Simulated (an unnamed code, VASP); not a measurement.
Two plane-wave programs on NiGe6Pd

```
Ni Ge Pd
1.0
     0.00000    4.09730    4.09730
     4.09730    0.00000    4.09730
     4.09730    4.09730    0.00000
Ni Ge Pd
1 6 1
Direct
  0.00000 0.00000 0.00000
  0.00000 0.50000 0.00000
  0.00000 0.50000 0.50000
  0.00000 0.00000 0.50000
  0.50000 0.00000 0.50000
  0.50000 0.00000 0.00000
  0.50000 0.50000 0.00000
  0.50000 0.50000 0.50000
```

Alike in both runs: functional PBE; k mesh 8 × 8 × 8; occupations gaussian, width 0.1 eV; no spin polarisation.

The unnamed code relaxed the structure, and its values are those at the end. VASP's run is a single point on that final structure, the one shown.

|  | VASP | unnamed code |
| --- | --- | --- |
| version | VASP 6.6.1 | unnamed code |
| potentials or method | VASP PAW PBE potentials, release 64 (Ni, Ge_d, Pd) | scalar-relativistic, plane waves, PAW |
| plane-wave cutoff (eV) | 600 | 420 |
| valence electrons in the cell | 104 | 120 |

|  | VASP | unnamed code | unnamed code less VASP |
| --- | --- | --- | --- |
| gap on the k mesh at the Fermi level (eV) | none | none | - |
| pressure (GPa) | 0.1 | 0.0 | -0.10 |

A gap of «none» marks a metal or a gap that the smearing closes. VASP's potentials hold 104 valence electrons a cell and the unnamed code's 120, so a difference there can come from the potentials and not from the codes.

Cost of the runs:

|  | unnamed code | VASP |
| --- | --- | --- |
| wall time | 65 s | not given |
| run on | 1 thread | 1 core |
| processor | Intel Xeon at 2.7 GHz | virtual AMD Turin |
| launch command | `dft run input.yaml --threads 1 --pin off --max-ram 2560MiB --backend cpu --events-out ev --progress --plain --runs-dir out` | `mpirun -np 1 vasp_std > vasp.out` |

Each run was timed once on a host shared with other jobs, which can slow it. The unnamed code's time covers its whole relaxation, of 4 steps. The unnamed code was a development build. These times show the scale of the cost.
